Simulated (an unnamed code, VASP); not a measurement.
**Ti: VASP beside the unnamed code**

The input POSCAR:

```
Ti
1.0
    4.8223106528      0.0000000000      0.0000000000
   -2.4111553264      4.1762435303      0.0000000000
    0.0000000000      0.0000000000      2.5345286534
Ti
3
Direct
    0.0000000000      0.0000000000      0.0000000000
    0.3333333333      0.6666666667      0.5000000000
    0.6666666667      0.3333333333      0.5000000000
```

Contents of INCAR.step1:

```
PREC     = Accurate       # precision mode
ENCUT    = 520            # plane-wave cutoff, eV
ISMEAR   = 0              # smearing method
SIGMA    = 0.15           # smearing width, eV
LREAL    = False          # projectors in reciprocal space
LASPH    = True           # aspherical terms in the spheres
NELM     = 100            # most SCF steps
NBANDS   = 25             # bands
GGA      = PE             # functional
ALGO     = Normal         # electronic algorithm
EDIFF    = 1E-4           # SCF threshold, eV
LWAVE    = True           # write WAVECAR
LCHARG   = False          # write CHGCAR
```

INCAR.step2

```
PREC     = Accurate       # precision mode
ENCUT    = 520            # plane-wave cutoff, eV
EDIFF    = 1E-6           # SCF threshold, eV
ISMEAR   = 0              # smearing method
SIGMA    = 0.15           # smearing width, eV
LREAL    = False          # projectors in reciprocal space
LASPH    = True           # aspherical terms in the spheres
NELM     = 100            # most SCF steps
ALGO     = Normal         # electronic algorithm
ISIF     = 2              # what is computed and relaxed
LWAVE    = False          # write WAVECAR
LCHARG   = False          # write CHGCAR
METAGGA  = R2SCAN         # meta-GGA
LMIXTAU  = True         
NBANDS   = 25             # bands
ISTART   = 1
```

File KPOINTS:

```
regular mesh
0
Gamma
  12 12 18
```

Input for the unnamed code:

```yaml
crystal:
  lattice:
    - [4.8223106528, 0.0, 0.0]
    - [-2.4111553264, 4.1762435303, 0.0]
    - [0.0, 0.0, 2.5345286534]
  atoms:
    - { symbol: Ti, position: [0.0, 0.0, 0.0] }
    - { symbol: Ti, position: [0.3333333333, 0.6666666667, 0.5] }
    - { symbol: Ti, position: [0.6666666667, 0.3333333333, 0.5] }
basis:
  ecutwfc: 500
kpoints:
  mp_grid: { grid: [12, 12, 18] }
hamiltonian:
  xc: r2scan
scf:
  occupations: { method: gaussian, width: 0.15 }
output:
  forces: true
  stress: true
  eigenvalues: true
```

Alike in both runs: task single point; functional r2SCAN; k mesh 12 × 12 × 18; occupations gaussian, width 0.15 eV; no spin polarisation.

```csv
,VASP,unnamed code
version,VASP 6.6.1,unnamed code
potentials or method,"VASP PAW PBE potentials, release 64 (Ti_sv)","scalar-relativistic, plane waves, PAW"
plane-wave cutoff (eV),520,500
valence electrons in the cell,36,36
```

The unnamed code gave:

| Quantity | Value |
| --- | --- |
| gap on the k mesh at the Fermi level (eV) | none |
| pressure (GPa) | 0.8 |
| traceless stress, the component that is largest in VASP (GPa) | 3.24 |

Which values does VASP return?

gap on the k mesh at the Fermi level (eV): none; pressure (GPa): 1.3; traceless stress, the component that is largest in VASP (GPa): 3.38.

VASP's potentials were made for PBE, not for r2SCAN. A gap of «none» marks a metal or a gap that the smearing closes. With one functional, cell and mesh, what is left measures potentials, basis and numerics.

How long it took:

|  | VASP | unnamed code |
| --- | --- | --- |
| wall time | not given | 47 s |
| run on | 1 core | 1 thread |
| processor | Intel Xeon Platinum 8375C (Ice Lake) | Intel Xeon at 2.5 GHz (Skylake/Cascade Lake) |
| launch command | `mpirun -np 1 vasp_std > vasp.out` | `dft run input.yaml --threads 1 --pin off --max-ram 2560MiB --backend cpu --events-out ev --progress --plain --runs-dir out` |

Each time is that of a single run on a host shared with other jobs, which can slow it. A run may also have computed things that aren't shown. The unnamed code was a development build.
